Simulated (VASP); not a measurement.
Write the native input for VASP 6.6.1 that does the following.

* Task: single point
* Functional: PBE
* Potentials or basis: VASP PAW PBE potentials, release 64 (Ba_sv, Ti_sv, O_h)
* Cutoff: 1340 eV
* k mesh: 7 × 7 × 7
* Occupations: fermi-dirac, width 0.05 eV
* Spin: no spin polarisation
* Dipole correction: no
* Further INCAR settings: ALGO = Normal; EDIFF = 1e-06; NBANDS = 28

The structure of BaTiO3 lies in POSCAR:

```
BaTiO3
1.0
    2.8248195922      1.6309103519      2.3149669196
   -2.8248195922      1.6309103519      2.3149669196
    0.0000000000     -3.2618207039      2.3149669195
Ba Ti O
1 1 3
Direct
   -0.0021870298     -0.0021870298     -0.0021870298
    0.4862847288      0.4862847288      0.4862847288
    0.5095988665      0.0159045679      0.5095988665
    0.0159045679      0.5095988665      0.5095988665
    0.5095988665      0.5095988665      0.0159045679
```

These files were run (other wordings do the same):

INCAR

```
SYSTEM = BaTiO3
  PREC = Accurate
  ENCUT = 1340
  EDIFF = 1E-6
  ISMEAR = -1
  SIGMA = 0.05
  LREAL = .FALSE.
  LASPH = .TRUE.
  NELM = 120
  ALGO = Normal
  ISIF = 2
  LWAVE = .FALSE.
  LCHARG = .FALSE.
  GGA = PE
  NBANDS = 28
  GGA_COMPAT = .FALSE.
```

KPOINTS

```
regular mesh
0
G
  7 7 7
  0 0 0
```

Potentials or basis: VASP PAW PBE potentials, release 64 (Ba_sv, Ti_sv, O_h).

Run with:

```console
$ cat potpaw_PBE.64/Ba_sv/POTCAR potpaw_PBE.64/Ti_sv/POTCAR potpaw_PBE.64/O_h/POTCAR > POTCAR
$ mpirun -np 1 vasp_std > vasp.out
```

Results of the run:

The pressure is 6.6 GPa and the largest force is 0.038 eV/Å. The band gap on the k mesh is 2.36 eV (least direct gap 2.66 eV).

Caveat: the cell stands under pressure; spin-orbit coupling is left out, which moves the levels of the heavy elements.

It took 3.3 min on 1 thread of Intel(R) Xeon(R) Platinum 8375C CPU @ 2.90GHz (Ice Lake) (shared host), peak memory 0.54 GiB.
